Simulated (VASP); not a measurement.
Set up this calculation in VASP 6.6.1, as the native input.

* Task: single point
* Functional: PBE
* Potentials or basis: VASP PAW PBE potentials, release 64 (Al, Si, N)
* Cutoff: 600 eV
* k mesh: 6 × 6 × 2
* Occupations: gaussian, width 0.1 eV
* Spin: no spin polarisation
* Dipole correction: no
* Further INCAR settings: ALGO = Normal; EDIFF = 1e-06; NBANDS = 26

The structure of AlSi2N lies in POSCAR:

```
AlSi2N
1.0
    3.4969642080      0.0000000000      0.0000000000
   -1.7484821040      3.0284598402      0.0000000000
    0.0000000000      0.0000000000     11.5543591580
Al Si N
2 4 2
Direct
    0.3333333333      0.6666666667      0.9967732353
    0.6666666667      0.3333333333      0.2047097515
    0.6666666667      0.3333333333      0.7962152739
    0.3333333333      0.6666666667      0.7108006433
    0.3333333333      0.6666666667      0.5076471718
    0.6666666667      0.3333333333      0.4205736448
    0.6666666667      0.3333333333      0.9541992364
    0.3333333333      0.6666666667      0.1590810431
```

The input as run:

INCAR

```
PREC = Accurate
ENCUT = 600
EDIFF = 1E-6
ISMEAR = 0
SIGMA = 0.1
LREAL = F
LASPH = T
NELM = 120
ALGO = Normal
ISIF = 2
LWAVE = F
LCHARG = F
GGA = PE
NBANDS = 26
GGA_COMPAT = F
```

KPOINTS

```
regular mesh
0
Gamma
  6 6 2
```

Potentials or basis: VASP PAW PBE potentials, release 64 (Al, Si, N).

Command:

```bash
$ cat potpaw_PBE.64/Al/POTCAR potpaw_PBE.64/Si/POTCAR potpaw_PBE.64/N/POTCAR > POTCAR
$ mpirun -np 1 vasp_std > vasp.out
```

It gave:

```yaml
Pressure: 0.3 GPa
Largest_force: 0.050 eV/Å
Band_gap_on_the_k_mesh: zero (bands 16 and 17 overlap by 0.40 eV)
```

Caveat: semilocal functionals underestimate gaps, and a narrow one can read as zero.

It took 46 s on 1 thread of Intel Xeon 8481C (shared host), peak memory 0.27 GiB.
